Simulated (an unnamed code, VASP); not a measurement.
**One calculation of TiCo3, two programs**

The input POSCAR:

```
TiCo3
1.0
    3.4078416968      0.0000000000      0.0000000000
    0.0000000000      3.4078416968      0.0000000000
    0.0000000000      0.0000000000      3.4078416968
Ti Co
1 3
Direct
    0.0000000000      0.0000000000      0.0000000000
    0.0000000000      0.5000000000      0.5000000000
    0.5000000000      0.0000000000      0.5000000000
    0.5000000000      0.5000000000      0.0000000000
```

File INCAR.step1:

```
SYSTEM = TiCo3
PREC = Accurate
ENCUT = 520
ISMEAR = 0
SIGMA = 0.15
LREAL = .FALSE.
LASPH = .TRUE.
NELM = 150
ISPIN = 2
MAGMOM = -0.7 1.46 1.46 1.46
LMAXMIX = 4
NBANDS = 32
GGA = PE
ALGO = Normal
EDIFF = 1E-4
LWAVE = .TRUE.
LCHARG = .FALSE.
```

File INCAR.step2:

```
SYSTEM = TiCo3
PREC = Accurate
ENCUT = 520
EDIFF = 1E-6
ISMEAR = 0
SIGMA = 0.15
LREAL = .FALSE.
LASPH = .TRUE.
NELM = 150
ALGO = Normal
ISIF = 2
LWAVE = .FALSE.
LCHARG = .FALSE.
ISPIN = 2
MAGMOM = -0.7 1.46 1.46 1.46
LORBIT = 11
LMAXMIX = 4
METAGGA = R2SCAN
LMIXTAU = .TRUE.
NBANDS = 32
ISTART = 1
```

File KPOINTS:

```
Automatic mesh
0
G
  14 14 14
  0 0 0
```

Input for the unnamed code:

```yaml
crystal:
  lattice:
    - [3.4078416968, 0.0, 0.0]
    - [0.0, 3.4078416968, 0.0]
    - [0.0, 0.0, 3.4078416968]
  atoms:
    - { symbol: Ti, position: [0.0, 0.0, 0.0], spin: -0.7 }
    - { symbol: Co, position: [0.0, 0.5, 0.5], spin: 1.46 }
    - { symbol: Co, position: [0.5, 0.0, 0.5], spin: 1.46 }
    - { symbol: Co, position: [0.5, 0.5, 0.0], spin: 1.46 }
basis:
  ecutwfc: 500
kpoints:
  mp_grid: { grid: [14, 14, 14] }
hamiltonian:
  xc: r2scan
scf:
  occupations: { method: gaussian, width: 0.15 }
output:
  forces: true
  stress: true
  eigenvalues: true
  populations: true
magnetization:
  spin_polarized: true
```

Change from the starting cell: strain -0.050 along x and y, -0.050 along z, atoms carried along.

Alike in both runs: task single point; functional r2SCAN; k mesh 14 × 14 × 14; occupations gaussian, width 0.15 eV; collinear spin.

```csv
,VASP,unnamed code
version,VASP 6.6.1,unnamed code
potentials or method,"VASP PAW PBE potentials, release 64 (Ti_sv, Co)","scalar-relativistic, plane waves, PAW"
plane-wave cutoff (eV),520,500
valence electrons in the cell,39,63
```

The unnamed code gave:

- gap on the k mesh at the Fermi level (eV): none
- pressure (GPa): 44.1
- net moment per atom (μB): 0.68
- size of the moment on the site where the two differ most (μB): 1.17

Task: Which values does VASP return?

Result: gap on the k mesh at the Fermi level (eV): none; pressure (GPa): 35.3; net moment per atom (μB): 0.01; size of the moment on the site where the two differ most (μB): 0.01.

The net moments are unlike, so the other rows may belong to different states. VASP's potentials were made for PBE, not for r2SCAN. Site moments also hang on the region over which each program counts them. A gap of «none» marks a metal or a gap that the smearing closes. The pressures are high and differ by over a tenth, so treat them with care. VASP's potentials hold 39 valence electrons a cell and the unnamed code's 63, so a difference there can come from the potentials and not from the codes. The unnamed code's warnings: stability check not made.

Run times:

- unnamed code: 55 s of wall time on 2 threads of an Intel Xeon Platinum 8488C (Sapphire Rapids), started by `dft run input.yaml --threads 2 --pin off --max-ram 5120MiB --backend cpu --events-out ev --progress --plain --runs-dir out`.

Each run was timed once on a host shared with other jobs, which can slow it. A time includes anything else that the run computed. The unnamed code was a development build. These times show the scale of the cost.
